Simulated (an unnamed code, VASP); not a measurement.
BaZrO3 in VASP and in the unnamed code

Contents of INCAR:

```
  ALGO = Normal
  EDIFF = 1E-6
  ENCUT = 1340
  GGA = PS
  GGA_COMPAT = False
  ISIF = 2
  ISMEAR = 0
  LASPH = True
  LCHARG = False
  LREAL = False
  LWAVE = False
  NBANDS = 28
  NELM = 120
  PREC = Accurate
  SIGMA = 0.02
```

KPOINTS

```
k-points
0
Gamma
  6 6 6
```

File POSCAR:

```
BaZrO3
1.0
    4.1807189684      0.0000000000      0.0000000000
    0.0000000000      4.1807189684      0.0000000000
    0.0000000000      0.0000000000      4.1807189684
Ba Zr O
1 1 3
Direct
    0.0000000000      0.0000000000      0.0000000000
    0.5000000000      0.5000000000      0.5000000000
    0.5000000000      0.5000000000      0.0000000000
    0.0000000000      0.5000000000      0.5000000000
    0.5000000000      0.0000000000      0.5000000000
```

Input for the unnamed code:

```yaml
crystal:
  lattice:
    - [4.1807189684, 0.0, 0.0]
    - [0.0, 4.1807189684, 0.0]
    - [0.0, 0.0, 4.1807189684]
  atoms:
    - { symbol: Ba, position: [0.0, 0.0, 0.0] }
    - { symbol: Zr, position: [0.5, 0.5, 0.5] }
    - { symbol: O, position: [0.5, 0.5, 0.0] }
    - { symbol: O, position: [0.0, 0.5, 0.5] }
    - { symbol: O, position: [0.5, 0.0, 0.5] }
basis:
  ecutwfc: 420
kpoints:
  mp_grid: { grid: [6, 6, 6] }
  band_path:
    path:
      - [[0.0, 0.0, 0.0], [0.0, 0.5, 0.0], [0.5, 0.5, 0.0], [0.0, 0.0, 0.0], [0.5, 0.5, 0.5], [0.0, 0.5, 0.0]]
      - [[0.5, 0.5, 0.5], [0.5, 0.5, 0.0]]
    npoints: 10
hamiltonian:
  xc: pbesol
  pseudopotentials: { kind: paw, paw: { folder: soft_1 } }
scf:
  occupations: { method: gaussian, width: 0.02 }
  n_extra_bands: 8
output:
  forces: true
  stress: true
  eigenvalues: true
```

Alike in both runs: task single point; functional PBEsol; k mesh 6 × 6 × 6; occupations gaussian, width 0.02 eV; no spin polarisation.

|  | VASP | unnamed code |
| --- | --- | --- |
| version | VASP 6.6.1 | unnamed code |
| potentials or method | VASP PAW PBE potentials, release 64 (Ba_sv, Zr_sv, O_h) | scalar-relativistic, plane waves, PAW |
| plane-wave cutoff (eV) | 1340 | 420 |
| valence electrons in the cell | 40 | 40 |

```tsv
	VASP	unnamed code	unnamed code less VASP
gap on the k mesh at the Fermi level (eV)	3.13	3.18	+0.054
least direct gap on the mesh (eV)	3.34	3.36	+0.023
pressure (GPa)	1.0	0.0	-1.04
```

VASP's potentials were made for PBE, not for PBEsol, and the unnamed code warns of the same on its side.

Neither program's run includes spin-orbit coupling.

Time and hardware:

|  | VASP | unnamed code |
| --- | --- | --- |
| wall time | not given | 1.7 s |
| run on | 1 core | 4 threads |
| processor | AMD EPYC 7R43 (Zen 3) | AMD EPYC 7R43 (Zen 3) |
| launch command | `mpirun -np 1 vasp_std > vasp.out` | `dft run input.yaml --threads 4 --pin off --max-ram 12288MiB --backend cpu --events-out ev --progress --plain --runs-dir out` |

Each run was timed once on a shared host, so it is rough. A run may also have computed things that aren't shown. The unnamed code was a development build.
